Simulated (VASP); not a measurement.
Here is a VASP 6.6.1 calculation.

INCAR

```
PREC = Accurate ; ENCUT = 500
EDIFF = 1E-6 ; ISMEAR = -1
SIGMA = 0.05 ; LREAL = F
LASPH = T ; NELM = 120
ALGO = Normal ; ISIF = 2
LWAVE = F ; LCHARG = F
GGA = PE ; NBANDS = 30
GGA_COMPAT = F
```

File KPOINTS:

```
Automatic mesh
0
Gamma
  5 5 5
```

File POSCAR:

```
Tl3S
1.0
   -2.3509700000      2.3509700000      5.1428010000
    2.3509700000     -2.3509700000      5.1428010000
    2.3509700000      2.3509700000     -5.1428010000
Tl S
3 1
Direct
    0.5000000000      0.5000000000      0.0000000000
    0.2500000000      0.7500000000      0.5000000000
    0.7500000000      0.2500000000      0.5000000000
    0.0000000000      0.0000000000      0.0000000000
```

Potentials or basis: VASP PAW PBE potentials, release 64 (Tl_d, S).

The run is started by

```sh
$ cat potpaw_PBE.64/Tl_d/POTCAR potpaw_PBE.64/S/POTCAR > POTCAR
$ mpirun -np 1 vasp_std > vasp.out
```

(1) Estimate the band gap on the k mesh.

(2) Predict the pressure.

## Answers

(1) zero (an odd number of electrons rules out a gap without spin polarisation).

(2) -0.1 GPa.

Caveat: spin-orbit coupling is left out, which moves the levels of the heavy elements.

Time and hardware: the PBE single point behind this (4 atoms in its input) took 1.9 min of wall time on one MPI rank of Intel Xeon (Emerald Rapids). The host was shared with other jobs.
